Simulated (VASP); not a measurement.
# GaN (P6_3mc) in VASP: single point with PBE

Aim: the single point of GaN with PBE.

Everything below comes from runs of VASP 6.6.1. Logs are shortened: lines on timing, memory, paths and dates and some standing lists are left out, and cuts for length are marked.

## 1. The cell of the first run

It takes space group P6_3mc (No. 186, hexagonal). Conventional cell: a = 3.180 Å, b = 3.180 Å, c = 5.166 Å, α = 90.00°, β = 90.00°, γ = 120.00°. Ga (site symmetry 3m) has 4 N at 1.94 to 1.95 Å within 2.6 Å. Within 2.6 Å of N (site symmetry 3m) lie 4 Ga at 1.94 to 1.95 Å.

## 2. Single point, PBE

INCAR

```
SYSTEM = GaN
PREC = Accurate ; ENCUT = 600
EDIFF = 1E-6 ; ISMEAR = 0
SIGMA = 0.01 ; LREAL = .FALSE.
LASPH = .TRUE. ; NELM = 120
ALGO = Normal ; ISIF = 2
LWAVE = .FALSE. ; LCHARG = .FALSE.
GGA = PE ; NBANDS = 26
GGA_COMPAT = .FALSE.
```

KPOINTS

```
regular mesh
0
G
  6 6 2
  0 0 0
```

POSCAR

```
GaN
1.0
    3.1800000000      0.0000000000      0.0000000000
   -1.5900000000      2.7539610000      0.0000000000
    0.0000000000      0.0000000000      5.1660000000
Ga N
2 2
Direct
    0.3333333333      0.6666666667      0.0000000000
    0.6666666667      0.3333333333      0.5000000000
    0.3333333333      0.6666666667      0.3750000000
    0.6666666667      0.3333333333      0.8750000000
```

Potentials or basis: VASP PAW PBE potentials, release 64 (Ga_d, N).

Run with:

```bash
> cat potpaw_PBE.64/Ga_d/POTCAR potpaw_PBE.64/N/POTCAR > POTCAR
> mpirun -np 1 vasp_std > vasp.out
```

OUTCAR:

```text
SYSTEM = GaN
   PREC = Accurate
   ENCUT = 600
   EDIFF = 1E-6
   ISMEAR = 0
   LREAL = .FALSE.
   LASPH = .TRUE.
   NELM = 120
   ISIF = 2
   GGA = PE

 ion  position               nearest neighbor table
   1  0.333  0.667  0.000-   3 1.94   4 1.95   4 1.95   4 1.95
   2  0.667  0.333  0.500-   4 1.94   3 1.95   3 1.95   3 1.95
   3  0.333  0.667  0.375-   1 1.94   2 1.95   2 1.95   2 1.95
   4  0.667  0.333  0.875-   2 1.94   1 1.95   1 1.95   1 1.95

  LATTYP: Found a hexagonal cell.
 ALAT       =     3.1800000000
 C/A-ratio  =     1.6245283019

  Lattice vectors:

 A1 = (   3.1800000000,   0.0000000000,   0.0000000000)
 A2 = (  -1.5900000000,   2.7539610000,   0.0000000000)
 A3 = (   0.0000000000,   0.0000000000,   5.1660000000)

Analysis of symmetry for initial positions (statically):
=====================================================================
 Subroutine PRICEL returns:
 Original cell was already a primitive cell.

 Routine SETGRP: Setting up the symmetry group for a
 hexagonal supercell.

 Subroutine GETGRP returns: Found 12 space group operations
 (whereof  6 operations were pure point group operations)
 out of a pool of 24 trial point group operations.

The static configuration has the point symmetry C_3v.
 The point group associated with its full space group is C_6v.

Analysis of symmetry for dynamics (positions and initial velocities):
=====================================================================
 Subroutine PRICEL returns:
 Original cell was already a primitive cell.

 Routine SETGRP: Setting up the symmetry group for a
 hexagonal supercell.

 Subroutine GETGRP returns: Found 12 space group operations
 (whereof  6 operations were pure point group operations)
 out of a pool of 24 trial point group operations.

The dynamic configuration has the point symmetry C_3v.
 The point group associated with its full space group is C_6v.

 Subroutine INISYM returns: Found 12 space group operations
 (whereof  6 operations are pure point group operations),
 and found     1 'primitive' translations

----------------------------------------------------------------------------------------

                                     Primitive cell

  volume of cell :      45.2417

  direct lattice vectors                    reciprocal lattice vectors
     3.180000000  0.000000000  0.000000000     0.314465409  0.181556674  0.000000000
    -1.590000000  2.753961000  0.000000000     0.000000000  0.363113348  0.000000000
     0.000000000  0.000000000  5.166000000     0.000000000  0.000000000  0.193573364

  length of vectors
     3.180000000  3.180000187  5.166000000     0.363113370  0.363113348  0.193573364

  position of ions in fractional coordinates (direct lattice)
     0.333333333  0.666666667  0.000000000
     0.666666667  0.333333333  0.500000000
     0.333333333  0.666666667  0.375000000
     0.666666667  0.333333333  0.875000000

  ion indices of the primitive-cell ions
   primitive index   ion index
                 1           1
                 2           2
                 3           3
                 4           4

----------------------------------------------------------------------------------------

 KPOINTS: regular mesh

Automatic generation of k-mesh.
 Grid dimensions read from file:
 generate k-points for:    6    6    2

 Generating k-lattice:

  Cartesian coordinates                     Fractional coordinates (reciprocal lattice)
     0.052410901  0.030259446  0.000000000     0.166666667  0.000000000  0.000000000
     0.000000000  0.060518891  0.000000000     0.000000000  0.166666667  0.000000000
     0.000000000  0.000000000  0.096786682     0.000000000  0.000000000  0.500000000

  Length of vectors
     0.060518895  0.060518891  0.096786682

  Shift w.r.t. Gamma in fractional coordinates (k-lattice)
     0.000000000  0.000000000  0.000000000

 Subroutine IBZKPT returns following result:
 ===========================================

 Found     14 irreducible k-points:

 Following reciprocal coordinates:
            Coordinates               Weight
  0.000000  0.000000  0.000000      1.000000
  0.166667  0.000000  0.000000      6.000000
  0.333333  0.000000  0.000000      6.000000
  0.500000  0.000000  0.000000      3.000000
  0.166667  0.166667  0.000000      6.000000
  0.333333  0.166667  0.000000     12.000000
  0.333333  0.333333  0.000000      2.000000
  0.000000  0.000000  0.500000      1.000000
  0.166667  0.000000  0.500000      6.000000
  0.333333  0.000000  0.500000      6.000000
  0.500000  0.000000  0.500000      3.000000
  0.166667  0.166667  0.500000      6.000000
  0.333333  0.166667  0.500000     12.000000
  0.333333  0.333333  0.500000      2.000000
   k-points           NKPTS =     14   k-points in BZ     NKDIM =     14   number of bands    NBANDS=     26
   number of dos      NEDOS =    301   number of ions     NIONS =      4
   total plane-waves  NPLWV =  32928
   dimension x,y,z NGX =    28 NGY =   28 NGZ =   42
   dimension x,y,z NGXF=    56 NGYF=   56 NGZF=   84
   ions per type =               2   2
   NGX,Y,Z   is equivalent  to a cutoff of  14.64, 14.64, 13.52 a.u.
   NGXF,Y,Z  is equivalent  to a cutoff of  29.28, 29.28, 27.03 a.u.
 SYSTEM =  GaN
   PREC   = accura    normal or accurate (medium, high low for compatibility)
   ISTART =      0    job   : 0-new  1-cont  2-samecut
   ICHARG =      2    charge: 1-file 2-atom 10-const
   ISPIN  =      1    spin polarized calculation?
   LNONCOLLINEAR =      F non collinear calculations
   LSORBIT =      F    spin-orbit coupling
   LASPH  =      T    aspherical Exc in radial PAW
   ENCUT  =  600.0 eV  44.10 Ry    6.64 a.u.   6.35  6.35 10.32*2*pi/ulx,y,z
   NELM   =    120;   NELMIN=  2; NELMDL= -5     # of ELM steps
   EDIFF  = 0.1E-05   stopping-criterion for ELM
   LREAL  =      F    real-space projection
   EDIFFG = 0.1E-04   stopping-criterion for IOM
   NSW    =      0    number of steps for IOM
   IBRION =     -1    ionic relax: 0-MD 1-quasi-New 2-CG
   NFREE  =      0    steps in history (QN), initial steepest desc. (CG)
   ISIF   =      2    stress and relaxation
   ISYM   =      2    0-nonsym 1-usesym 2-fastsym
   POTIM  = 0.5000    time-step for ionic-motion
   TEBEG  =    0.0;   TEEND  =   0.0 temperature during run
   PSTRESS=    0.0 pullay stress
   NELECT =      36.0000    total number of electrons
   NUPDOWN=      -1.0000    fix difference up-down
   EMIN   =  10.00;   EMAX   =-10.00  energy-range for DOS
   EFERMI =   0.00;   METHOD = LEGACY
   ISMEAR =     0;   SIGMA  =   0.01  broadening in eV -4-tet -1-fermi 0-gaus
   EFERMI_NEDOS =   21; number of points for ismear=-14 and -15
   IALGO  =     38    algorithm
   IMIX   =      4    mixing-type and parameters
     AMIX     =   0.40;   BMIX     =  1.00
     AMIX_MAG =   1.60;   BMIX_MAG =  1.00
  volume/ion in A,a.u.               =      11.31        76.33
  Fermi-wavevector in a.u.,A,eV,Ry     =   1.517036  2.866782 31.312425  2.301398
  Thomas-Fermi vector in A             =   2.626345
   LORBIT       =      0    0 simple, 1 ext, 2 COOP (PROOUT), +10 PAW based schemes
   GGA     = PE    functional components
   LHFCALC =     F    Hartree Fock is set to
   AEXX    =    0.0000 exact exchange contribution
   IVDW    =     0    specifies the selected vdW correction
   LEPSILON=     F    determine dielectric tensor
   LRPA    =     F    only Hartree local field effects (RPA)
 non-spin polarized calculation
 Gauss-broadening in eV      SIGMA  =   0.01
  energy-cutoff  :      600.00
  volume of cell :       45.24
 maximum number of plane-waves:      1530
 NGX is ok and might be reduce to    28

 number of electron      35.9999995 magnetization

 Free energy of the ion-electron system (eV)
  ---------------------------------------------------
  ext. energy  EPLUGINS =         0.00000000
  ---------------------------------------------------
  free energy    TOTEN  =       -24.28320778 eV

  energy without entropy =      -24.28320778  energy(sigma->0) =      -24.28320778

 E-fermi :   5.4759     XC(G=0): -11.7216

 val. band max:        5.4330689200   @ k =   0.0000   0.0000   0.0000
 cond. band min:       7.4060627650   @ k =   0.0000   0.0000   0.0000
 fundamental gap:      1.9729938449
 Fermi energy:         5.4758788168

 k-point     1 :       0.0000    0.0000    0.0000
  band No.  band energies     occupation
      1     -10.6376      2.00000
      2      -9.6778      2.00000
      3      -8.0242      2.00000
      4      -8.0028      2.00000
      5      -8.0028      2.00000
      6      -7.9382      2.00000
[... 18 lines left out ...]
     25      17.2023      0.00000
     26      17.2023      0.00000

 k-point     2 :       0.1667    0.0000    0.0000
  band No.  band energies     occupation
      1     -10.3782      2.00000
      2      -9.6158      2.00000
      3      -7.9903      2.00000
      4      -7.9681      2.00000
      5      -7.9269      2.00000
      6      -7.8911      2.00000
[... 18 lines left out ...]
     25      16.9202      0.00000
     26      17.7130      0.00000

 k-point     3 :       0.3333    0.0000    0.0000
  band No.  band energies     occupation
      1      -9.8936      2.00000
      2      -9.5314      2.00000
      3      -7.9516      2.00000
      4      -7.9319      2.00000
      5      -7.8524      2.00000
      6      -7.7856      2.00000
[... 18 lines left out ...]
     25      17.1006      0.00000
     26      18.7145      0.00000

 k-point     4 :       0.5000    0.0000    0.0000
  band No.  band energies     occupation
      1      -9.6984      2.00000
      2      -9.5090      2.00000
      3      -7.9548      2.00000
      4      -7.9299      2.00000
      5      -7.8333      2.00000
      6      -7.7871      2.00000
[... 18 lines left out ...]
     25      17.9433      0.00000
     26      18.8946      0.00000

 k-point     5 :       0.1667    0.1667    0.0000
  band No.  band energies     occupation
      1     -10.0051      2.00000
      2      -9.5479      2.00000
      3      -7.9567      2.00000
      4      -7.9329      2.00000
      5      -7.8623      2.00000
      6      -7.8393      2.00000
[... 18 lines left out ...]
     25      16.5263      0.00000
     26      18.8249      0.00000

 k-point     6 :       0.3333    0.1667    0.0000
  band No.  band energies     occupation
      1      -9.6883      2.00000
      2      -9.5144      2.00000
      3      -7.9785      2.00000
      4      -7.8931      2.00000
      5      -7.8023      2.00000
      6      -7.7867      2.00000
[... 18 lines left out ...]
     25      17.1970      0.00000
     26      19.0273      0.00000

 k-point     7 :       0.3333    0.3333    0.0000
  band No.  band energies     occupation
      1      -9.5540      2.00000
      2      -9.5540      2.00000
      3      -8.0084      2.00000
      4      -7.7943      2.00000
      5      -7.7943      2.00000
      6      -7.7757      2.00000
[... 18 lines left out ...]
     25      18.0836      0.00000
     26      18.0910      0.00000

 k-point     8 :       0.0000    0.0000    0.5000
  band No.  band energies     occupation
      1     -10.0536      2.00000
      2     -10.0536      2.00000
      3      -7.9810      2.00000
      4      -7.9810      2.00000
      5      -7.9810      2.00000
      6      -7.9810      2.00000
[... 18 lines left out ...]
     25      15.8765      0.00000
     26      15.8765      0.00000

 k-point     9 :       0.1667    0.0000    0.5000
  band No.  band energies     occupation
      1      -9.8919      2.00000
      2      -9.8919      2.00000
      3      -7.9555      2.00000
      4      -7.9555      2.00000
      5      -7.9346      2.00000
      6      -7.9346      2.00000
[... 18 lines left out ...]
     25      16.5362      0.00000
     26      16.5362      0.00000

 k-point    10 :       0.3333    0.0000    0.5000
  band No.  band energies     occupation
      1      -9.6371      2.00000
      2      -9.6371      2.00000
      3      -7.9436      2.00000
      4      -7.9436      2.00000
      5      -7.8546      2.00000
      6      -7.8546      2.00000
[... 18 lines left out ...]
     25      17.4586      0.00000
     26      17.4586      0.00000

 k-point    11 :       0.5000    0.0000    0.5000
  band No.  band energies     occupation
      1      -9.5502      2.00000
      2      -9.5502      2.00000
      3      -7.9578      2.00000
      4      -7.9578      2.00000
      5      -7.8276      2.00000
      6      -7.8276      2.00000
[... 18 lines left out ...]
     25      17.6924      0.00000
     26      17.6924      0.00000

 k-point    12 :       0.1667    0.1667    0.5000
  band No.  band energies     occupation
      1      -9.6899      2.00000
      2      -9.6899      2.00000
      3      -7.9181      2.00000
      4      -7.9181      2.00000
      5      -7.8903      2.00000
      6      -7.8903      2.00000
[... 18 lines left out ...]
     25      17.2378      0.00000
     26      17.2378      0.00000

 k-point    13 :       0.3333    0.1667    0.5000
  band No.  band energies     occupation
      1      -9.5458      2.00000
      2      -9.5458      2.00000
      3      -7.9215      2.00000
      4      -7.9215      2.00000
      5      -7.8483      2.00000
      6      -7.8483      2.00000
[... 18 lines left out ...]
     25      17.9228      0.00000
     26      17.9228      0.00000

 k-point    14 :       0.3333    0.3333    0.5000
  band No.  band energies     occupation
      1      -9.5065      2.00000
      2      -9.5065      2.00000
      3      -7.8837      2.00000
      4      -7.8837      2.00000
      5      -7.8646      2.00000
      6      -7.8646      2.00000
[... 18 lines left out ...]
     25      19.4872      0.00000
     26      19.4904      0.00000

------------------------ aborting loop because EDIFF is reached ----------------------------------------

  FORCE on cell =-STRESS in cart. coord.  units (eV):
  Direction    XX          YY          ZZ          XY          YZ          ZX
  --------------------------------------------------------------------------------------
  -------------------------------------------------------------------------------------
  Total        1.8045107      1.8045110      2.4337072      0.0000000      0.0000000     -0.0000000
  in kB       63.9043964     63.9044064     86.1865711      0.0000000      0.0000000     -0.0000000
  external PRESSURE =      71.3317913 kB  Pullay stress =       0.0000000 kB

 VOLUME and BASIS-vectors are now :
 -----------------------------------------------------------------------------
  energy-cutoff  :      600.00
  volume of cell :       45.24
      direct lattice vectors                 reciprocal lattice vectors
     3.180000000  0.000000000  0.000000000     0.314465409  0.181556674  0.000000000
    -1.590000000  2.753961000  0.000000000     0.000000000  0.363113348  0.000000000
     0.000000000  0.000000000  5.166000000     0.000000000  0.000000000  0.193573364

 POSITION                                       TOTAL-FORCE (eV/Angst)
 -----------------------------------------------------------------------------------
     -0.00000      1.83597      0.00000         0.000000      0.000000     -0.132034
      1.59000      0.91799      2.58300        -0.000000     -0.000000     -0.132034
     -0.00000      1.83597      1.93725         0.000000     -0.000000      0.132034
      1.59000      0.91799      4.52025         0.000000      0.000000      0.132034
 -----------------------------------------------------------------------------------
    total drift:                               -0.000000     -0.000000     -0.000219

  FREE ENERGIE OF THE ION-ELECTRON SYSTEM (eV)
  ---------------------------------------------------
  free  energy   TOTEN  =       -24.2832077766 eV

  energy  without entropy=      -24.2832077766  energy(sigma->0) =      -24.28320778
```

It took 23 s on 1 thread of Intel Xeon 8481C, shared host; peak memory 0.18 GiB.

What came out:

* Free energy: -24.2832 eV
* Pressure: 7.1 GPa
* Largest force: 0.132 eV/Å
* Band gap on the k mesh: 1.97 eV

Forces in eV/Å, atoms in the order of the input:
```
Ga   0.000  0.000 -0.132
Ga   0.000  0.000 -0.132
N    0.000  0.000  0.132
N    0.000  0.000  0.132
```

Stress tensor (GPa, compression positive):
```
6.39 0.00 0.00
0.00 6.39 0.00
0.00 0.00 8.62
```

Levels at points of the mesh, in eV from the valence-band top:
```tsv
k point	band 16	band 17	band 18	band 19	band 20	band 21
(0.00, 0.00, 0.00)	-0.06	0.00	0.00	1.97	4.30	9.26
(0.50, 0.00, 0.00)	-2.78	-2.26	-0.99	5.08	5.61	6.08
(0.00, 0.00, 0.50)	-0.55	-0.55	-0.55	4.29	4.29	8.54
(0.50, 0.00, 0.50)	-1.96	-1.93	-1.93	4.43	4.43	7.84
```

Caveat: the k points lie up to 0.61 Å⁻¹ apart. A hybrid or GW would open this gap; PBE tends to underestimate it.
